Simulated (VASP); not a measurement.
**S: single point with PBE**

Crystal: S.

```
CELL_PARAMETERS angstrom
2.61517 0.00000 0.00000
0.00000 2.61517 0.00000
0.00000 0.00000 2.61517
ATOMIC_POSITIONS crystal
S 0.00000 0.00000 0.00000
```

This isn't the form of S at room conditions, which is orthorhombic, of S8 rings.

| Item | Value |
| --- | --- |
| Program | VASP 6.6.1 |
| Task | single point |
| Functional | PBE |
| Potentials or basis | VASP PAW PBE potentials, release 64 (S) |
| Cutoff | 520 eV |
| k mesh | 42 × 42 × 42 |
| Occupations | fermi-dirac, width 0.0612256 eV |
| Spin | no spin polarisation |

```json
{
 "Pressure": "-3.1 GPa",
 "Band gap on the k mesh": "zero (bands 3 and 4 overlap by 6.44 eV)"
}
```

Levels at points of the mesh, in eV from the Fermi level:
```
           k point  band 1  band 2  band 3  band 4  band 5  band 6  band 7  band 8
(0.00, 0.00, 0.00)  -16.55    1.42    1.42    1.42    7.55    7.55   10.05   21.33
(0.50, 0.00, 0.00)  -13.97   -7.62    2.83    2.83    9.52   13.31   13.81   13.81
(0.50, 0.50, 0.00)  -11.40   -5.46   -5.46    2.98    4.09   13.72   15.68   15.68
(0.50, 0.50, 0.50)   -8.74   -3.60   -3.60   -3.60    5.99    5.99    5.99   12.07
```

Run time: 68 s on 1 thread of Intel(R) Xeon(R) 6975P-C (Granite Rapids) (shared host), peak memory 0.36 GiB.

Caveat: the cell stands under tension.
